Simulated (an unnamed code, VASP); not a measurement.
**One calculation of Ag, two programs**

POSCAR

```
Ag
1.0
   -1.4541613943      1.6618987364      1.6618987364
    1.6618987364     -1.4541613943      1.6618987364
    1.6618987364      1.6618987364     -1.4541613943
Ag
1
Direct
    0.0000000000      0.0000000000      0.0000000000
```

Contents of INCAR.step1:

```
ALGO = Normal
EDIFF = 1E-4
ENCUT = 520
GGA = PE
ISMEAR = 0
LASPH = True
LCHARG = False
LREAL = False
LWAVE = True
NBANDS = 12
NELM = 60
PREC = Accurate
SIGMA = 0.15
```

File INCAR.step2:

```
ALGO = Normal
EDIFF = 1E-6
ENCUT = 520
ISIF = 2
ISMEAR = 0
ISTART = 1
LASPH = True
LCHARG = False
LMIXTAU = True
LREAL = False
LWAVE = False
METAGGA = R2SCAN
NBANDS = 12
NELM = 60
PREC = Accurate
SIGMA = 0.15
```

The input KPOINTS:

```
k-points
0
Gamma
  22 22 22
```

Input for the unnamed code:

```yaml
crystal:
  lattice:
    - [-1.4541613943, 1.6618987364, 1.6618987364]
    - [1.6618987364, -1.4541613943, 1.6618987364]
    - [1.6618987364, 1.6618987364, -1.4541613943]
  atoms:
    - { symbol: Ag, position: [0.0, 0.0, 0.0] }
basis:
  ecutwfc: 500
kpoints:
  mp_grid: { grid: [22, 22, 22] }
hamiltonian:
  xc: r2scan
scf:
  occupations: { method: gaussian, width: 0.15 }
output:
  forces: true
  stress: true
  eigenvalues: true
```

Alike in both runs: task single point; functional r2SCAN; k mesh 22 × 22 × 22; occupations gaussian, width 0.15 eV; no spin polarisation.

|  | VASP | unnamed code |
| --- | --- | --- |
| version | VASP 6.6.1 | unnamed code |
| potentials or method | VASP PAW PBE potentials, release 64 (Ag) | scalar-relativistic, plane waves, PAW |
| plane-wave cutoff (eV) | 520 | 500 |
| valence electrons in the cell | 11 | 19 |

```tsv
	VASP	unnamed code	unnamed code less VASP
gap on the k mesh at the Fermi level (eV)	none	none	-
pressure (GPa)	-0.7	-0.9	-0.15
traceless stress, the component that is largest in VASP (GPa)	-3.08	-3.02	+0.052
```

VASP's potentials were made for PBE, not for r2SCAN. A gap of «none» marks a metal or a gap that the smearing closes. With one functional, cell and mesh, what is left measures potentials, basis and numerics. VASP's potentials hold 11 valence electrons a cell and the unnamed code's 19, so a difference there can come from the potentials and not from the codes.

Run times:

|  | unnamed code | VASP |
| --- | --- | --- |
| wall time | 45 s | not given |
| run on | 1 thread | 1 core |
| processor | Intel Xeon at 2.5 GHz (Skylake/Cascade Lake) | Intel Xeon 6975P-C (Granite Rapids) |
| launch command | `dft run input.yaml --threads 1 --pin off --max-ram 2560MiB --backend cpu --events-out ev --progress --plain --runs-dir out` | `mpirun -np 1 vasp_std > vasp.out` |

Each time is that of a single run on a shared host, so it is rough. A run may also have computed things that aren't shown. The unnamed code was a development build. These times show the scale of the cost.
